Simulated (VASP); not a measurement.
Crystal: Ga2AsP.

```
P Ga As
1.0
     3.93133    0.00000    0.00000
     0.00000    3.93133    0.00000
     0.00000    0.00000    5.55318
P Ga As
1 2 1
Direct
  0.00000 0.00000 0.00000
  0.00000 0.50000 0.75853
  0.50000 0.00000 0.24147
  0.50000 0.50000 0.50000
```

Program: VASP 6.6.1. Alike in all runs: task single point; no spin polarisation; cell as given; smearing gaussian 0.01 eV.

Task: Order these runs on this cell by their pressure, lowest first.
A. level PBE; potentials or basis VASP PAW PBE potentials, release 64 (P, Ga_d, As); k mesh 4 × 4 × 4; cutoff (eV) 500
B. level LDA; potentials or basis VASP PAW LDA potentials, release 64 (P, Ga_d, As); k mesh 4 × 4 × 4; cutoff (eV) 500
C. level PBE; potentials or basis VASP PAW PBE potentials, release 64 (P, Ga_d, As); k mesh 2 × 2 × 2; cutoff (eV) 500
D. level r2SCAN; potentials or basis VASP PAW PBE potentials, release 64 (P, Ga_d, As); k mesh 4 × 4 × 4; cutoff (eV) 550

Result: B (-2.2 GPa), D (0.1 GPa), A (2.8 GPa), C (5.0 GPa).

Caveats: some runs use coarse meshes; the PAW data sets were made with another functional, which shifts forces and pressure a little (at least some runs).

Wall-clock times with 4 atoms in the input: PBE single point (2 runs), 15 to 32 s each; LDA single point, 26 s; r2SCAN single point, 2 min. They ran on one MPI rank of Intel Xeon Platinum 8259CL (Skylake/Cascade Lake). The times give a sense of scale, and aren't a controlled comparison. The hosts were shared with other jobs, which can slow a run.
